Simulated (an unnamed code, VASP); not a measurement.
Two plane-wave programs on K

```
K
1.0
     0.00000    5.21045    5.21045
     5.21045    0.00000    5.21045
     5.21045    5.21045    0.00000
K
2
Cartesian
  1.3026 1.3026 1.3026
  9.1183 9.1183 9.1183
```

Alike in both runs: task single point; functional BLYP; k mesh 6 × 6 × 6; occupations fermi-dirac, width 0.1 eV; no spin polarisation.

```csv
,VASP,unnamed code
version,VASP 6.6.1,unnamed code
potentials or method,"VASP PAW PBE potentials, release 64 (K_sv)","plane waves (420 eV) with PAW, scalar-relativistic"
plane-wave cutoff (eV),520,420
valence electrons in the cell,18,18
```

```csv
,VASP,unnamed code,unnamed code less VASP
pressure (GPa),0.0,0.0,+0.01
```

VASP's potentials were made for PBE, not for BLYP. With one functional, cell and mesh, what is left measures potentials, basis and numerics.
